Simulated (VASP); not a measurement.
# Fe (Im-3m) in VASP: notebook

Fe is run at these levels: PBE; tasks: single point.

Everything below comes from runs of VASP 6.6.1. Logs are shortened: lines on timing, memory, paths and dates and some standing lists are left out, and cuts for length are marked.

## (1) The cell of the first run

Symmetry: Im-3m, No. 229, cubic system. Conventional cell: a = 2.762 Å, b = 2.762 Å, c = 2.762 Å, α = 90.00°, β = 90.00°, γ = 90.00°. Within 3.2 Å of Fe (site symmetry m-3m) lie 14 Fe at 2.39 to 2.76 Å.

## (2) Single point, PBE

The input, INCAR:

```
SYSTEM = Fe
PREC = Accurate
ENCUT = 600
EDIFF = 1E-6
ISMEAR = 0
SIGMA = 0.2
LREAL = .False.
LASPH = .True.
NELM = 120
ALGO = Normal
ISIF = 2
LWAVE = .False.
LCHARG = .True.
GGA = PE
LELF = .True.
LVHAR = .True.
NBANDS = 10
GGA_COMPAT = .False.
```

The input, KPOINTS:

```
regular mesh
0
Gamma
  16 16 16
  0 0 0
```

The input, POSCAR:

```
Fe
1.0
   -1.3807996972      1.3807996972      1.3807996972
    1.3807996972     -1.3807996972      1.3807996972
    1.3807996972      1.3807996972     -1.3807996972
Fe
1
Direct
    0.0000000000      0.0000000000      0.0000000000
```

Potentials or basis: VASP PAW PBE potentials, release 64 (Fe).

The run is started by

```sh
cat potpaw_PBE.64/Fe/POTCAR > POTCAR
mpirun -np 1 vasp_std > vasp.out
```

OUTCAR:

```text
SYSTEM = Fe
   PREC = Accurate
   ENCUT = 600
   EDIFF = 1E-6
   ISMEAR = 0
   LREAL = .False.
   LASPH = .True.
   NELM = 120
   ISIF = 2
   GGA = PE

 ion  position               nearest neighbor table
   1  0.000  0.000  0.000-

  LATTYP: Found a body centered cubic cell.
 ALAT       =     2.7615993944

  Lattice vectors:

 A1 = (  -1.3807996972,   1.3807996972,   1.3807996972)
 A2 = (   1.3807996972,  -1.3807996972,   1.3807996972)
 A3 = (   1.3807996972,   1.3807996972,  -1.3807996972)

Analysis of symmetry for initial positions (statically):
=====================================================================
 Subroutine PRICEL returns:
 Original cell was already a primitive cell.

 Routine SETGRP: Setting up the symmetry group for a
 body centered cubic supercell.

 Subroutine GETGRP returns: Found 48 space group operations
 (whereof 48 operations were pure point group operations)
 out of a pool of 48 trial point group operations.

The static configuration has the point symmetry O_h .

Analysis of symmetry for dynamics (positions and initial velocities):
=====================================================================
 Subroutine PRICEL returns:
 Original cell was already a primitive cell.

 Routine SETGRP: Setting up the symmetry group for a
 body centered cubic supercell.

 Subroutine GETGRP returns: Found 48 space group operations
 (whereof 48 operations were pure point group operations)
 out of a pool of 48 trial point group operations.

The dynamic configuration has the point symmetry O_h .

 Subroutine INISYM returns: Found 48 space group operations
 (whereof 48 operations are pure point group operations),
 and found     1 'primitive' translations

----------------------------------------------------------------------------------------

                                     Primitive cell

  volume of cell :      10.5306

  direct lattice vectors                    reciprocal lattice vectors
    -1.380799697  1.380799697  1.380799697     0.000000000  0.362109002  0.362109002
     1.380799697 -1.380799697  1.380799697     0.362109002  0.000000000  0.362109002
     1.380799697  1.380799697 -1.380799697     0.362109002  0.362109002  0.000000000

  length of vectors
     2.391615231  2.391615231  2.391615231     0.512099461  0.512099461  0.512099461

  position of ions in fractional coordinates (direct lattice)
     0.000000000  0.000000000  0.000000000
[... 79 lines left out ...]
   NSW    =      0    number of steps for IOM
   IBRION =     -1    ionic relax: 0-MD 1-quasi-New 2-CG
   NFREE  =      0    steps in history (QN), initial steepest desc. (CG)
   ISIF   =      2    stress and relaxation
   ISYM   =      2    0-nonsym 1-usesym 2-fastsym
   POTIM  = 0.5000    time-step for ionic-motion
   TEBEG  =    0.0;   TEEND  =   0.0 temperature during run
   PSTRESS=    0.0 pullay stress
   NELECT =       8.0000    total number of electrons
   NUPDOWN=      -1.0000    fix difference up-down
   EMIN   =  10.00;   EMAX   =-10.00  energy-range for DOS
   EFERMI =   0.00;   METHOD = LEGACY
   ISMEAR =     0;   SIGMA  =   0.20  broadening in eV -4-tet -1-fermi 0-gaus
   EFERMI_NEDOS =   21; number of points for ismear=-14 and -15
   IALGO  =     38    algorithm
   IMIX   =      4    mixing-type and parameters
     AMIX     =   0.40;   BMIX     =  1.00
     AMIX_MAG =   1.60;   BMIX_MAG =  1.00
  volume/ion in A,a.u.               =      10.53        71.06
  Fermi-wavevector in a.u.,A,eV,Ry     =   1.493783  2.822840 30.359868  2.231387
  Thomas-Fermi vector in A             =   2.606139
   LORBIT       =      0    0 simple, 1 ext, 2 COOP (PROOUT), +10 PAW based schemes
   GGA     = PE    functional components
   LHFCALC =     F    Hartree Fock is set to
   AEXX    =    0.0000 exact exchange contribution
   IVDW    =     0    specifies the selected vdW correction
   LEPSILON=     F    determine dielectric tensor
   LRPA    =     F    only Hartree local field effects (RPA)
 non-spin polarized calculation
 Gauss-broadening in eV      SIGMA  =   0.20
  energy-cutoff  :      600.00
  volume of cell :       10.53
 maximum number of plane-waves:       370
   NGX =  9   NGY =  9   NGZ =  9

 number of electron       7.9999995 magnetization

 Free energy of the ion-electron system (eV)
  ---------------------------------------------------
  ext. energy  EPLUGINS =         0.00000000
  ---------------------------------------------------
  free energy    TOTEN  =        -7.79641834 eV

  energy without entropy =       -7.72866459  energy(sigma->0) =       -7.76254147

 E-fermi :   6.6930     XC(G=0): -13.5952

 val. band max:        6.6923686349   @ k =   0.1875   0.0000   0.0000
 cond. band min:       6.6945054361   @ k =  -0.2500   0.3125   0.0625
 fundamental gap:      0.0021368011
 Fermi energy:         6.6930426138

 k-point     1 :       0.0000    0.0000    0.0000
  band No.  band energies     occupation
      1      -2.1792      2.00000
      2       4.9127      2.00000
      3       4.9127      2.00000
      4       4.9127      2.00000
      5       6.6463      1.25893
      6       6.6463      1.25892
      7      32.3100      0.00000
      8      32.3100      0.00000
      9      32.3100      0.00000
     10      38.0664      0.00000
[... 287 lines left out ...]
 k-point    24 :       0.2500    0.1875   -0.0000
  band No.  band energies     occupation
      1       2.2338      2.00000
      2       3.8379      2.00000
      3       4.3146      2.00000
      4       6.3695      1.97784
      5       6.9821      0.04094
      6       8.5554      0.00000
      7      19.8880      0.00000
      8      22.0176      0.00000
      9      28.3080      0.00000
     10      33.7190      0.00000

 [... further k-points ...]

------------------------ aborting loop because EDIFF is reached ----------------------------------------

  FORCE on cell =-STRESS in cart. coord.  units (eV):
  Direction    XX          YY          ZZ          XY          YZ          ZX
  --------------------------------------------------------------------------------------
  -------------------------------------------------------------------------------------
  Total       -0.0612149     -0.0612149     -0.0612149      0.0000000      0.0000000     -0.0000000
  in kB       -9.3135624     -9.3135624     -9.3135624      0.0000000      0.0000000     -0.0000000
  external PRESSURE =      -9.3135624 kB  Pullay stress =       0.0000000 kB

 VOLUME and BASIS-vectors are now :
 -----------------------------------------------------------------------------
  energy-cutoff  :      600.00
  volume of cell :       10.53
      direct lattice vectors                 reciprocal lattice vectors
    -1.380799697  1.380799697  1.380799697     0.000000000  0.362109002  0.362109002
     1.380799697 -1.380799697  1.380799697     0.362109002  0.000000000  0.362109002
     1.380799697  1.380799697 -1.380799697     0.362109002  0.362109002  0.000000000

 POSITION                                       TOTAL-FORCE (eV/Angst)
 -----------------------------------------------------------------------------------
      0.00000      0.00000      0.00000        -0.000000      0.000000      0.000000
 -----------------------------------------------------------------------------------
    total drift:                                0.000000      0.000000      0.000000

  FREE ENERGIE OF THE ION-ELECTRON SYSTEM (eV)
  ---------------------------------------------------
  free  energy   TOTEN  =        -7.7964183394 eV

  energy  without entropy=       -7.7286645946  energy(sigma->0) =       -7.76254147
```

stdout:

```text
POSCAR found type information on POSCAR Fe
 POSCAR found :  1 types and       1 ions
 scaLAPACK will be used
 LDA part: xc-table for (Slater+PW92), standard interpolation
 POSCAR, INCAR and KPOINTS ok, starting setup
 FFT: planning ... GRIDC
 FFT: planning ... GRID_SOFT
 FFT: planning ... GRID
 WAVECAR not read
 entering main loop
```

It took 13 s on 1 thread of Intel Xeon Platinum 8375C at 2.90GHz (Ice Lake), shared host; peak memory 0.14 GiB.

Results:

| Item | Value |
| --- | --- |
| Free energy | -7.7964 eV |
| Pressure | -0.9 GPa |
| Band gap on the k mesh | zero (bands 4 and 5 overlap by 2.03 eV) |

Caveat: the run has no spin polarisation. Spin polarisation is off, so any magnetic state and its effect on volume and gap are missing.

## (3) Single point, PBE

The input, INCAR:

```
ALGO = Normal
EDIFF = 1E-6
ENCUT = 600
GGA = PE
GGA_COMPAT = False
ISIF = 2
ISMEAR = 0
LASPH = True
LCHARG = True
LELF = True
LREAL = False
LVHAR = True
LWAVE = False
NBANDS = 10
NELM = 120
PREC = Accurate
SIGMA = 0.3
```

The input, KPOINTS:

```
k-points
0
Gamma
  16 16 16
```

POSCAR is that of step 2.

Potentials or basis: VASP PAW PBE potentials, release 64 (Fe).

The run is started by

```sh
cat potpaw_PBE.64/Fe/POTCAR > POTCAR
mpirun -np 1 vasp_std > vasp.out
```

Wall time 13 s (1 thread of Intel Xeon Platinum 8375C at 2.90GHz (Ice Lake), shared host); peak memory 0.13 GiB.

Results (log left out):

```
Free energy            : -7.8380 eV
Pressure               : 0.0 GPa
Band gap on the k mesh : zero (bands 4 and 5 overlap by 2.03 eV)
```

Levels at points of the mesh, in eV from the Fermi level:
```
           k point  band 1  band 2  band 3  band 4  band 5  band 6  band 7  band 8  band 9
(0.00, 0.00, 0.00)   -8.87   -1.77   -1.77   -1.77   -0.04   -0.04   25.62   25.62   25.62
(0.50, 0.00, 0.00)   -4.88   -3.07   -0.06    0.21    0.49    1.35    8.53   18.98   21.66
(0.50, 0.50, 0.50)   -4.63   -4.63    1.04    1.04    1.04   10.56   10.56   10.56   16.80
```

Caveat: so wide a smearing shifts energies and pressures; the run has no spin polarisation.

## (4) Single point, PBE

The input, INCAR:

```
SYSTEM = Fe
ALGO     = Normal         ! electronic algorithm
EDIFF    = 1E-6           ! SCF threshold, eV
ENCUT    = 600            ! plane-wave cutoff, eV
GGA      = PE             ! functional
GGA_COMPAT= .False.      
ISIF     = 2              ! what is computed and relaxed
ISMEAR   = 0              ! smearing method
LASPH    = .True.         ! aspherical terms in the spheres
LCHARG   = .False.        ! write CHGCAR
LREAL    = .False.        ! projectors in reciprocal space
LWAVE    = .False.        ! write WAVECAR
NBANDS   = 10             ! bands
NELM     = 120            ! most SCF steps
PREC     = Accurate       ! precision mode
SIGMA    = 0.6            ! smearing width, eV
```

The input, KPOINTS:

```
k-points
0
Gamma
  16 16 16
  0 0 0
```

POSCAR is that of step 3.

The run is started by

```sh
cat potpaw_PBE.64/Fe/POTCAR > POTCAR
mpirun -np 1 vasp_std > vasp.out
```

It took 12 s on 1 thread of Intel Xeon Platinum 8375C at 2.90GHz (Ice Lake), shared host; peak memory 0.13 GiB.

Results (log left out):

```yaml
Free_energy: -8.0371 eV
Pressure: 3.3 GPa
Band_gap_on_the_k_mesh: zero (bands 4 and 5 overlap by 2.03 eV)
```

Levels at points of the mesh, in eV from the Fermi level:
```csv
k point,band 1,band 2,band 3,band 4,band 5,band 6,band 7,band 8
"(0.00, 0.00, 0.00)",-8.88,-1.76,-1.76,-1.76,-0.02,-0.02,25.60,25.60
"(0.50, 0.00, 0.00)",-4.87,-3.06,-0.04,0.23,0.48,1.37,8.54,18.97
"(0.50, 0.50, 0.50)",-4.62,-4.62,1.05,1.05,1.05,10.55,10.55,10.55
```

Caveat: the cell stands under pressure; so wide a smearing shifts energies and pressures; the run has no spin polarisation.

## (5) Single point, PBE

The input, INCAR:

```
  ALGO = Normal
  EDIFF = 1E-6
  ENCUT = 600
  GGA = PE
  GGA_COMPAT = False
  ISIF = 2
  ISMEAR = 0
  LASPH = True
  LCHARG = False
  LREAL = False
  LWAVE = False
  NBANDS = 10
  NELM = 120
  PREC = Accurate
  SIGMA = 1.0
```

The input, KPOINTS:

```
k-points
0
Gamma
  16 16 16
```

POSCAR is that of step 4.

The run is started by

```sh
cat potpaw_PBE.64/Fe/POTCAR > POTCAR
mpirun -np 1 vasp_std > vasp.out
```

Run time: 12 s. Hardware: 1 thread of Intel Xeon Platinum 8375C at 2.90GHz (Ice Lake), shared host; peak memory 0.13 GiB.

Results (log left out):

```
Free energy            : -8.4190 eV
Pressure               : 8.2 GPa
Band gap on the k mesh : zero (bands 4 and 5 overlap by 2.04 eV)
```

Levels at points of the mesh, in eV from the Fermi level:
```tsv
k point	band 1	band 2	band 3	band 4	band 5	band 6	band 7	band 8	band 9
(0.00, 0.00, 0.00)	-8.90	-1.75	-1.75	-1.75	0.00	0.00	25.58	25.58	25.58
(0.50, 0.00, 0.00)	-4.88	-3.05	-0.03	0.25	0.47	1.39	8.54	18.94	21.63
(0.50, 0.50, 0.50)	-4.62	-4.62	1.07	1.07	1.07	10.53	10.53	10.53	16.81
```

Caveat: the cell stands under pressure; so wide a smearing shifts energies and pressures; the run has no spin polarisation.

(Part 1 of 2 ends here.)
